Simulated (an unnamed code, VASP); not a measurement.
YCo2B2: VASP beside the unnamed code

Contents of INCAR:

```
PREC = Accurate ; ENCUT = 520
EDIFF = 1E-6 ; ISMEAR = -1
SIGMA = 0.001 ; LREAL = F
LASPH = T ; NELM = 100
ALGO = Normal ; ISIF = 2
LWAVE = F ; LCHARG = F
NBANDS = 26
```

KPOINTS

```
Automatic mesh
0
Gamma
  7 7 7
```

File POSCAR:

```
YCo2B2
1.0
   -1.8013437000      1.8013437000      4.7169623200
    1.8013437000     -1.8013437000      4.7169623200
    1.8013437000      1.8013437000     -4.7169623200
Co B Y
2 2 1
Direct
    0.7500000000      0.2500000000      0.5000000000
    0.2500000000      0.7500000000      0.5000000000
    0.3780000000      0.3780000000      0.0000000000
    0.6220000000      0.6220000000      0.0000000000
    0.0000000000      0.0000000000      0.0000000000
```

Input for the unnamed code:

```yaml
crystal:
  lattice:
    - [-1.8013437, 1.8013437, 4.71696232]
    - [1.8013437, -1.8013437, 4.71696232]
    - [1.8013437, 1.8013437, -4.71696232]
  atoms:
    - { symbol: Co, position: [0.75, 0.25, 0.5] }
    - { symbol: Co, position: [0.25, 0.75, 0.5] }
    - { symbol: B, position: [0.378, 0.378, 0.0] }
    - { symbol: B, position: [0.622, 0.622, 0.0] }
    - { symbol: "Y", position: [0.0, 0.0, 0.0] }
  symmetry: { tolerance: 0.0003 }
kpoints:
  mp_grid: { grid: [7, 7, 7], shift: [0, 0, 0] }
magnetization:
  spin_polarized: false
scf:
  occupations: { method: fermi_dirac, width: 0.001 }
  mixing: { preconditioner: kerker_dos }
hamiltonian:
  pseudopotentials: { kind: paw }
  xc: lda
basis:
  ecutwfc: 420
  xc_grid: 3
output:
  forces: true
  stress: true
  eigenvalues: true
```

Alike in both runs: task single point; functional LDA; k mesh 7 × 7 × 7; occupations fermi-dirac, width 0.001 eV; no spin polarisation.

|  | VASP | unnamed code |
| --- | --- | --- |
| version | VASP 6.6.1 | unnamed code |
| potentials or method | VASP PAW LDA potentials, release 64 (Co, B, Y_sv) | PAW plane waves |
| plane-wave cutoff (eV) | 520 | 420 |
| valence electrons in the cell | 35 | 51 |

|  | VASP | unnamed code | unnamed code less VASP |
| --- | --- | --- | --- |
| gap on the k mesh at the Fermi level (eV) | none | none | - |
| pressure (GPa) | -23.7 | -23.9 | -0.19 |
| traceless stress, the component that is largest in VASP (GPa) | -3.12 | -3.05 | +0.069 |
| rms of the force components (eV/Å) | 0.609 | 0.623 | +0.0140 |

LDA's correlation is that of Perdew and Zunger in VASP and of Perdew and Wang (1992) in the unnamed code. Atom by atom the forces differ by 0.014 eV/Å (rms over components). A gap of «none» marks a metal or a gap that the smearing closes. VASP's potentials hold 35 valence electrons a cell and the unnamed code's 51, so a difference there can come from the potentials and not from the codes.

Time and hardware:

|  | VASP | unnamed code |
| --- | --- | --- |
| wall time | not given | 4.2 s |
| run on | 1 core | 1 thread |
| processor | Intel Xeon 6975P-C (Granite Rapids) | Arm Neoverse V2 |
| launch command | `mpirun -np 1 vasp_std > vasp.out` | `dft run input.yaml --threads 1 --pin off --max-ram 2560MiB --backend cpu --events-out ev --progress --plain --runs-dir out` |

Each time is that of a single run on a shared host, so it is rough. A run may also have computed things that aren't shown. The unnamed code was a development build. These times show the scale of the cost.
